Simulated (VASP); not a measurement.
## Si11N16 (a cell with a defect): single point with LDA

Si11N16 (a cell with a defect):

```
CELL_PARAMETERS angstrom
7.66392 0.00000 0.00000
-3.83196 6.63715 0.00000
0.00000 0.00000 5.85255
ATOMIC_POSITIONS crystal
Si 0.21606 0.81695 0.37190
Si 0.41299 0.23343 0.12574
Si 0.83903 0.60079 0.12681
Si 0.17804 0.41184 0.37405
Si 0.59950 0.76592 0.37964
Si 0.76846 0.17547 0.12414
Si 0.21738 0.81689 0.87617
Si 0.41287 0.22732 0.62612
Si 0.17778 0.41233 0.87310
Si 0.60011 0.76569 0.86540
Si 0.76563 0.17535 0.62458
N 0.33568 0.66932 0.36570
N 0.66922 0.33368 0.12812
N 0.97331 0.66576 0.36410
N 0.31437 0.97676 0.12449
N 0.66595 0.69484 0.12290
N 0.32707 0.29650 0.37475
N 0.03354 0.32617 0.12363
N 0.71220 0.03102 0.36945
N 0.33658 0.66949 0.87501
N 0.65308 0.30702 0.62904
N 0.97582 0.66263 0.89169
N 0.28540 0.96252 0.62472
N 0.66006 0.70351 0.62236
N 0.32739 0.29740 0.87692
N 0.03454 0.32516 0.62336
N 0.71286 0.03043 0.87842
```

| Item | Value |
| --- | --- |
| Program | VASP 6.6.1 |
| Task | single point |
| Functional | LDA |
| Potentials or basis | VASP PAW LDA potentials, release 64 (Si, N) |
| Cutoff | 520 eV |
| k mesh | 1 × 1 × 1, shifted |
| Occupations | fermi-dirac, width 0.01 eV |
| Spin | no spin polarisation |
| Dipole correction | no |
| Charge | -4 |
| Further INCAR settings | ALGO = Normal; EDIFF = 1e-06; NBANDS = 81; NELECT = 128.0 |

* Largest force: 0.403 eV/Å

Forces in eV/Å, atoms in the order of the input:
```
Si  -0.020 -0.106  0.080
Si  -0.019  0.109 -0.016
Si  -0.036 -0.135 -0.038
Si  -0.015  0.010  0.007
Si   0.028 -0.057  0.017
Si   0.117  0.103 -0.020
Si  -0.044 -0.119  0.000
Si   0.027  0.105  0.004
Si  -0.005  0.018 -0.006
Si   0.036 -0.095  0.030
Si   0.089  0.134 -0.034
N   -0.049 -0.025  0.112
N    0.050  0.023 -0.076
N    0.250  0.141 -0.259
N    0.004 -0.160 -0.024
N   -0.065  0.042  0.038
N    0.073  0.031 -0.087
N   -0.094 -0.013  0.043
N   -0.085  0.049 -0.014
N   -0.033 -0.025  0.108
N   -0.059 -0.334 -0.065
N    0.165  0.145  0.141
N    0.116 -0.066 -0.035
N   -0.369  0.161 -0.006
N    0.072 -0.020 -0.026
N   -0.033 -0.027  0.045
N   -0.099  0.114  0.081
```

Levels at points of the mesh, in eV from the Fermi level:
| k point | band 60 | band 61 | band 62 | band 63 | band 64 | band 65 | band 66 | band 67 | band 68 | band 69 |
| --- | --- | --- | --- | --- | --- | --- | --- | --- | --- | --- |
| (0.25, 0.25, 0.25) | -1.44 | -1.28 | -1.16 | -1.06 | -0.31 | 3.39 | 3.59 | 3.66 | 3.78 | 4.10 |

Wall time 5 min on 1 thread of AMD EPYC 7R43 64-Core Processor (Zen 3), with other jobs on the host, peak memory 0.34 GiB.

Caveat: the cell carries a net charge on a neutralising background, which shifts energy and pressure; the cell is charged against a uniform background, so pressure and absolute levels hang on convention.
